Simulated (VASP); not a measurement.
Write the native input for VASP 6.6.1 that does the following.

| Item | Value |
| --- | --- |
| Task | single point |
| Functional | PBEsol |
| Potentials or basis | VASP PAW PBE potentials, release 64 (Al, N) |
| Cutoff | 600 eV |
| k mesh | 8 × 8 × 3 |
| Occupations | gaussian, width 0.05 eV |
| Spin | no spin polarisation |
| Dipole correction | no |
| Further INCAR settings | ALGO = Normal; EDIFF = 1e-06; NBANDS = 26 |

The structure of AlN lies in POSCAR:

```
AlN
1.0
   -3.1137929129      0.0000000000      0.0000000000
   -1.5568964565     -2.6966237647      0.0000000000
   -0.6487068569     -1.1235932353     11.1671109118
Al N
4 4
Direct
    0.3333333333     -0.0030438121      0.8073051491
    0.3333333333      0.1829023521      0.3610343548
    0.6666666667      0.6092087676      0.1378989577
    0.6666666667      0.4232626033      0.5841697520
    0.3333333333      0.2978181503      0.0852364394
    0.3333333333      0.1118719860      0.5315072336
    0.6666666667      0.5381784015      0.3083718365
    0.6666666667      0.3522322372      0.7546426307
```

This cell differs from its parent crystal: the part above a cut slid along it.

One way to write it, as run:

INCAR

```
SYSTEM = AlN
ALGO = Normal
EDIFF = 1E-6
ENCUT = 600
GGA = PS
GGA_COMPAT = .FALSE.
ISIF = 2
ISMEAR = 0
LASPH = .TRUE.
LCHARG = .FALSE.
LREAL = .FALSE.
LWAVE = .FALSE.
NBANDS = 26
NELM = 120
PREC = Accurate
SIGMA = 0.05
```

KPOINTS

```
k-points
0
G
  8 8 3
  0 0 0
```

Potentials or basis: VASP PAW PBE potentials, release 64 (Al, N).

Command:

```bash
$ cat potpaw_PBE.64/Al/POTCAR potpaw_PBE.64/N/POTCAR > POTCAR
$ mpirun -np 1 vasp_std > vasp.out
```

It gave:

The pressure is -4.0 GPa. The largest force is 2.204 eV/Å. The band gap on the k mesh is 0.27 eV.

Caveat: the cell differs from its parent crystal (the part above a cut slid along it); the stress differs along the axes, from -8 to -1 GPa; semilocal functionals underestimate gaps, and a narrow one can read as zero; the PAW data sets were made with another functional, which shifts forces and pressure a little.

It took 5.8 min on 1 thread of Oxide Virtual Turin-like Processor, on a shared host, peak memory 0.35 GiB.
